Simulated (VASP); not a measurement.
# RbIn3Cl4 (P6/mmm) in VASP: single point with PBE

Aim: the single point of RbIn3Cl4 with PBE.

Everything below comes from runs of VASP 6.6.1. Logs are shortened: lines on timing, memory, paths and dates and some standing lists are left out, and cuts for length are marked.

**1. The cell of the first run**

It takes space group P6/mmm (No. 191, hexagonal). The conventional cell has a = 6.741 Å, b = 6.741 Å, c = 8.572 Å, α = 90.00°, β = 90.00°, γ = 120.00°. Rb (site symmetry 6/mmm) has 12 Cl at 4.37 Å and 12 In at 5.45 Å within 5.7 Å. In (site symmetry mmm) has 4 Cl at 3.01 Å and 4 In at 3.37 Å within 4.0 Å. Cl (site symmetry 3m) has 3 In at 3.01 Å and 4 Cl at 3.89 to 3.98 Å within 4.0 Å.

The cell was generated, and may not be a known phase.

**2. Single point, PBE**

INCAR reads:

```
SYSTEM = RbIn3Cl4
PREC = Accurate
ENCUT = 500
EDIFF = 1E-6
ISMEAR = 0
SIGMA = 0.15
LREAL = .FALSE.
LASPH = .TRUE.
NELM = 120
ALGO = Normal
ISIF = 2
LWAVE = .FALSE.
LCHARG = .FALSE.
GGA = PE
NBANDS = 48
GGA_COMPAT = .FALSE.
```

KPOINTS reads:

```
Automatic mesh
0
G
  2 2 2
  0 0 0
```

POSCAR reads:

```
RbIn3Cl4
1.0
    6.7405745521      0.0000000000      0.0000000000
   -3.3702872761      5.8375087982      0.0000000000
    0.0000000000      0.0000000000      8.5717985967
Rb In Cl
1 3 4
Direct
    0.0000000000      0.0000000000      0.5000000000
    0.5000000000      0.0000000000      0.0000000000
    0.0000000000      0.5000000000      0.0000000000
    0.5000000000      0.5000000000      0.0000000000
    0.3333333333      0.6666666667      0.7320792795
    0.3333333333      0.6666666667      0.2679207205
    0.6666666667      0.3333333333      0.2679207205
    0.6666666667      0.3333333333      0.7320792795
```

Potentials or basis: VASP PAW PBE potentials, release 64 (Rb_sv, In_d, Cl).

Run with:

```sh
cat potpaw_PBE.64/Rb_sv/POTCAR potpaw_PBE.64/In_d/POTCAR potpaw_PBE.64/Cl/POTCAR > POTCAR
mpirun -np 1 vasp_std > vasp.out
```

OUTCAR:

```text
SYSTEM = RbIn3Cl4
   PREC = Accurate
   ENCUT = 500
   EDIFF = 1E-6
   ISMEAR = 0
   LREAL = .FALSE.
   LASPH = .TRUE.
   NELM = 120
   ISIF = 2
   GGA = PE

 ion  position               nearest neighbor table
   1  0.000  0.000  0.500-
   2  0.500  0.000  0.000-   5 3.01   6 3.01   7 3.01   8 3.01   3 3.37   3 3.37   4 3.37   4 3.37

   3  0.000  0.500  0.000-   5 3.01   6 3.01   7 3.01   8 3.01   2 3.37   2 3.37   4 3.37   4 3.37

   4  0.500  0.500  0.000-   5 3.01   6 3.01   7 3.01   8 3.01   3 3.37   3 3.37   2 3.37   2 3.37

   5  0.333  0.667  0.732-   3 3.01   2 3.01   4 3.01
   6  0.333  0.667  0.268-   3 3.01   2 3.01   4 3.01
   7  0.667  0.333  0.268-   3 3.01   2 3.01   4 3.01
   8  0.667  0.333  0.732-   3 3.01   2 3.01   4 3.01

  LATTYP: Found a hexagonal cell.
 ALAT       =     6.7405745521
 C/A-ratio  =     1.2716718034

  Lattice vectors:

 A1 = (   6.7405745521,   0.0000000000,   0.0000000000)
 A2 = (  -3.3702872761,   5.8375087982,   0.0000000000)
 A3 = (   0.0000000000,   0.0000000000,   8.5717985967)

Analysis of symmetry for initial positions (statically):
=====================================================================
 Subroutine PRICEL returns:
 Original cell was already a primitive cell.

 Routine SETGRP: Setting up the symmetry group for a
 hexagonal supercell.

 Subroutine GETGRP returns: Found 24 space group operations
 (whereof 24 operations were pure point group operations)
 out of a pool of 24 trial point group operations.

The static configuration has the point symmetry D_6h.

Analysis of symmetry for dynamics (positions and initial velocities):
=====================================================================
 Subroutine PRICEL returns:
 Original cell was already a primitive cell.

 Routine SETGRP: Setting up the symmetry group for a
 hexagonal supercell.

 Subroutine GETGRP returns: Found 24 space group operations
 (whereof 24 operations were pure point group operations)
 out of a pool of 24 trial point group operations.

The dynamic configuration has the point symmetry D_6h.

 Subroutine INISYM returns: Found 24 space group operations
 (whereof 24 operations are pure point group operations),
 and found     1 'primitive' translations

----------------------------------------------------------------------------------------

                                     Primitive cell

  volume of cell :     337.2845

  direct lattice vectors                    reciprocal lattice vectors
     6.740574552  0.000000000  0.000000000     0.148355306  0.085652976  0.000000000
    -3.370287276  5.837508798  0.000000000     0.000000000  0.171305952  0.000000000
     0.000000000  0.000000000  8.571798597     0.000000000  0.000000000  0.116661630

  length of vectors
     6.740574552  6.740574552  8.571798597     0.171305952  0.171305952  0.116661630

  position of ions in fractional coordinates (direct lattice)
     0.000000000  0.000000000  0.500000000
     0.500000000  0.000000000  0.000000000
     1.000000000  0.500000000  0.000000000
     0.500000000  0.500000000  0.000000000
     0.333333333  0.666666667  0.732079279
     0.333333333  0.666666667  0.267920721
     0.666666667  0.333333333  0.267920721
     0.666666667  0.333333333  0.732079279

  ion indices of the primitive-cell ions
   primitive index   ion index
                 1           1
                 2           2
                 3           3
                 4           4
                 5           5
                 6           6
                 7           7
                 8           8

----------------------------------------------------------------------------------------

 KPOINTS: Automatic mesh

Automatic generation of k-mesh.
 Grid dimensions read from file:
 generate k-points for:    2    2    2

 Generating k-lattice:

  Cartesian coordinates                     Fractional coordinates (reciprocal lattice)
     0.074177653  0.042826488  0.000000000     0.500000000 -0.000000000  0.000000000
     0.000000000  0.085652976  0.000000000     0.000000000  0.500000000  0.000000000
     0.000000000  0.000000000  0.058330815     0.000000000  0.000000000  0.500000000

  Length of vectors
     0.085652976  0.085652976  0.058330815

  Shift w.r.t. Gamma in fractional coordinates (k-lattice)
     0.000000000  0.000000000  0.000000000

 Subroutine IBZKPT returns following result:
 ===========================================

 Found      4 irreducible k-points:

 Following reciprocal coordinates:
            Coordinates               Weight
  0.000000  0.000000  0.000000      1.000000
  0.500000 -0.000000  0.000000      3.000000
  0.000000  0.000000  0.500000      1.000000
  0.500000 -0.000000  0.500000      3.000000
   k-points           NKPTS =      4   k-points in BZ     NKDIM =      4   number of bands    NBANDS=     48
   number of dos      NEDOS =    301   number of ions     NIONS =      8
   total plane-waves  NPLWV = 160000
   dimension x,y,z NGX =    50 NGY =   50 NGZ =   64
   dimension x,y,z NGXF=   100 NGYF=  100 NGZF=  128
   ions per type =               1   3   4
   NGX,Y,Z   is equivalent  to a cutoff of  12.33, 12.33, 12.41 a.u.
   NGXF,Y,Z  is equivalent  to a cutoff of  24.66, 24.66, 24.82 a.u.
 SYSTEM =  RbIn3Cl4
   PREC   = accura    normal or accurate (medium, high low for compatibility)
   ISTART =      0    job   : 0-new  1-cont  2-samecut
   ICHARG =      2    charge: 1-file 2-atom 10-const
   ISPIN  =      1    spin polarized calculation?
   LNONCOLLINEAR =      F non collinear calculations
   LSORBIT =      F    spin-orbit coupling
   LASPH  =      T    aspherical Exc in radial PAW
   ENCUT  =  500.0 eV  36.75 Ry    6.06 a.u.  12.29 12.29 15.63*2*pi/ulx,y,z
   NELM   =    120;   NELMIN=  2; NELMDL= -5     # of ELM steps
   EDIFF  = 0.1E-05   stopping-criterion for ELM
   LREAL  =      F    real-space projection
   EDIFFG = 0.1E-04   stopping-criterion for IOM
   NSW    =      0    number of steps for IOM
   IBRION =     -1    ionic relax: 0-MD 1-quasi-New 2-CG
   NFREE  =      0    steps in history (QN), initial steepest desc. (CG)
   ISIF   =      2    stress and relaxation
   ISYM   =      2    0-nonsym 1-usesym 2-fastsym
   POTIM  = 0.5000    time-step for ionic-motion
   TEBEG  =    0.0;   TEEND  =   0.0 temperature during run
   PSTRESS=    0.0 pullay stress
   NELECT =      76.0000    total number of electrons
   NUPDOWN=      -1.0000    fix difference up-down
   EMIN   =  10.00;   EMAX   =-10.00  energy-range for DOS
   EFERMI =   0.00;   METHOD = LEGACY
   ISMEAR =     0;   SIGMA  =   0.15  broadening in eV -4-tet -1-fermi 0-gaus
   EFERMI_NEDOS =   21; number of points for ismear=-14 and -15
   IALGO  =     38    algorithm
   IMIX   =      4    mixing-type and parameters
     AMIX     =   0.40;   BMIX     =  1.00
     AMIX_MAG =   1.60;   BMIX_MAG =  1.00
  volume/ion in A,a.u.               =      42.16       284.51
  Fermi-wavevector in a.u.,A,eV,Ry     =   0.996202  1.882548 13.502661  0.992418
  Thomas-Fermi vector in A             =   2.128274
   LORBIT       =      0    0 simple, 1 ext, 2 COOP (PROOUT), +10 PAW based schemes
   GGA     = PE    functional components
   LHFCALC =     F    Hartree Fock is set to
   AEXX    =    0.0000 exact exchange contribution
   IVDW    =     0    specifies the selected vdW correction
   LEPSILON=     F    determine dielectric tensor
   LRPA    =     F    only Hartree local field effects (RPA)
 non-spin polarized calculation
 Gauss-broadening in eV      SIGMA  =   0.15
  energy-cutoff  :      500.00
  volume of cell :      337.28
 maximum number of plane-waves:      8600
 NGX is ok and might be reduce to    50

 number of electron      76.0000019 magnetization

 Free energy of the ion-electron system (eV)
  ---------------------------------------------------
  ext. energy  EPLUGINS =         0.00000000
  ---------------------------------------------------
  free energy    TOTEN  =       -22.57196136 eV

  energy without entropy =      -22.57196136  energy(sigma->0) =      -22.57196136

 E-fermi :   0.6780     XC(G=0):  -6.8056

 val. band max:        0.0335529669   @ k =   0.0000   0.0000   0.5000
 cond. band min:       1.3212243944   @ k =   0.5000  -0.0000   0.0000
 fundamental gap:      1.2876714274
 Fermi energy:         0.6780160568

 k-point     1 :       0.0000    0.0000    0.0000
  band No.  band energies     occupation
      1     -26.6936      2.00000
      2     -13.8680      2.00000
      3     -13.8440      2.00000
      4     -13.5948      2.00000
      5     -13.5948      2.00000
      6     -13.5388      2.00000
[... 40 lines left out ...]
     47       6.4961      0.00000
     48       6.4962      0.00000

 k-point     2 :       0.5000   -0.0000    0.0000
  band No.  band energies     occupation
      1     -26.6936      2.00000
      2     -13.7835      2.00000
      3     -13.7353      2.00000
      4     -13.6733      2.00000
      5     -13.6101      2.00000
      6     -13.5849      2.00000
[... 40 lines left out ...]
     47       5.6885      0.00000
     48       6.1804      0.00000

 k-point     3 :       0.0000    0.0000    0.5000
  band No.  band energies     occupation
      1     -26.6936      2.00000
      2     -13.8797      2.00000
      3     -13.8280      2.00000
      4     -13.5948      2.00000
      5     -13.5948      2.00000
      6     -13.5356      2.00000
[... 40 lines left out ...]
     47       6.4287      0.00000
     48       6.6726      0.00000

 k-point     4 :       0.5000   -0.0000    0.5000
  band No.  band energies     occupation
      1     -26.6936      2.00000
      2     -13.7977      2.00000
      3     -13.7196      2.00000
      4     -13.6921      2.00000
      5     -13.5965      2.00000
      6     -13.5846      2.00000
[... 40 lines left out ...]
     47       5.4791      0.00000
     48       6.0930      0.00000

------------------------ aborting loop because EDIFF is reached ----------------------------------------

  FORCE on cell =-STRESS in cart. coord.  units (eV):
  Direction    XX          YY          ZZ          XY          YZ          ZX
  --------------------------------------------------------------------------------------
  -------------------------------------------------------------------------------------
  Total       -0.0659566     -0.0659566      0.0743681      0.0000000     -0.0000000     -0.0000000
  in kB       -0.3133088     -0.3133088      0.3532651      0.0000000     -0.0000000     -0.0000000
  external PRESSURE =      -0.0911175 kB  Pullay stress =       0.0000000 kB

 VOLUME and BASIS-vectors are now :
 -----------------------------------------------------------------------------
  energy-cutoff  :      500.00
  volume of cell :      337.28
      direct lattice vectors                 reciprocal lattice vectors
     6.740574552  0.000000000  0.000000000     0.148355306  0.085652976  0.000000000
    -3.370287276  5.837508798  0.000000000     0.000000000  0.171305952  0.000000000
     0.000000000  0.000000000  8.571798597     0.000000000  0.000000000  0.116661630

 POSITION                                       TOTAL-FORCE (eV/Angst)
 -----------------------------------------------------------------------------------
      0.00000      0.00000      4.28590         0.000000     -0.000000      0.000000
      3.37029      0.00000      0.00000         0.000000     -0.000000      0.000000
     -1.68514      2.91875      0.00000         0.000000     -0.000000      0.000000
      1.68514      2.91875      0.00000         0.000000     -0.000000      0.000000
     -0.00000      3.89167      6.27524         0.000000     -0.000000     -0.004947
     -0.00000      3.89167      2.29656        -0.000000      0.000000      0.004947
      3.37029      1.94584      2.29656        -0.000000     -0.000000      0.004947
      3.37029      1.94584      6.27524        -0.000000      0.000000     -0.004947
 -----------------------------------------------------------------------------------
    total drift:                               -0.000000      0.000000     -0.000000

  FREE ENERGIE OF THE ION-ELECTRON SYSTEM (eV)
  ---------------------------------------------------
  free  energy   TOTEN  =       -22.5719613600 eV

  energy  without entropy=      -22.5719613594  energy(sigma->0) =      -22.57196136
```

Wall time 2 min (1 thread of Intel Xeon 8481C, shared host); peak memory 0.42 GiB.

What came out:

```
Free energy            : -22.5720 eV
Pressure               : 0.0 GPa
Largest force          : 0.005 eV/Å
Band gap on the k mesh : 1.29 eV (least direct gap 1.46 eV)
```

Forces on the atoms (eV/Å):
```
Rb   0.000  0.000  0.000
In   0.000  0.000  0.000
In   0.000  0.000  0.000
In   0.000  0.000  0.000
Cl   0.000  0.000 -0.005
Cl   0.000  0.000  0.005
Cl   0.000  0.000  0.005
Cl   0.000  0.000 -0.005
```

Caveat: the k points lie up to 0.54 Å⁻¹ apart; spin-orbit coupling is left out, which moves the levels of the heavy elements.
